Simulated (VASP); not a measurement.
Set up this calculation in VASP 6.6.1, as the native input.

```
Task                   : single point
Functional             : r2SCAN
Potentials or basis    : VASP PAW PBE potentials, release 64 (Ru_pv)
Cutoff                 : 550 eV
k mesh                 : 12 × 12 × 7
Occupations            : methfessel-paxton, width 0.025 eV
Spin                   : no spin polarisation
Dipole correction      : no
Further INCAR settings : ALGO = Normal; EDIFF = 1e-06; NBANDS = 21
```

The system is Ru.

```
CELL_PARAMETERS angstrom
2.70580 0.00000 0.00000
-1.35290 2.34329 0.00000
0.00000 0.00000 4.28190
ATOMIC_POSITIONS crystal
Ru 0.33333 0.66667 0.25000
Ru 0.66667 0.33333 0.75000
```

These files were run (other wordings do the same):

POSCAR

```
Ru
1.0
    2.7058000000      0.0000000000      0.0000000000
   -1.3529000000      2.3432900000      0.0000000000
    0.0000000000      0.0000000000      4.2819000000
Ru
2
Direct
    0.3333333333      0.6666666667      0.2500000000
    0.6666666667      0.3333333333      0.7500000000
```

INCAR.step1

```
  PREC = Accurate
  ENCUT = 550
  ISMEAR = 1
  SIGMA = 0.025
  LREAL = False
  LASPH = True
  NELM = 120
  NBANDS = 21
  GGA = PE
  ALGO = Normal
  EDIFF = 1E-5
  LWAVE = True
  LCHARG = False
  GGA_COMPAT = False
```

INCAR.step2

```
  PREC = Accurate
  ENCUT = 550
  EDIFF = 1E-6
  ISMEAR = 1
  SIGMA = 0.025
  LREAL = False
  LASPH = True
  NELM = 120
  ALGO = Normal
  ISIF = 2
  LWAVE = False
  LCHARG = False
  METAGGA = R2SCAN
  LMIXTAU = True
  NBANDS = 21
  ISTART = 1
  GGA_COMPAT = False
```

KPOINTS

```
regular mesh
0
Gamma
  12 12 7
```

Potentials or basis: VASP PAW PBE potentials, release 64 (Ru_pv).

The run is started by

```bash
$ cat potpaw_PBE.64/Ru_pv/POTCAR > POTCAR
$ cp INCAR.step1 INCAR
$ mpirun -np 1 vasp_std > vasp.out
$ cp INCAR.step2 INCAR
$ mpirun -np 1 vasp_std > vasp.out
```

It gave:

```
Pressure               : -0.7 GPa
Band gap on the k mesh : zero (bands 14 and 15 overlap by 3.09 eV)
```

Caveat: the PAW data sets were made with another functional, which shifts forces and pressure a little.

Run time: 2.1 min on 1 thread of Intel Xeon 8481C, on a shared host, peak memory 0.19 GiB.
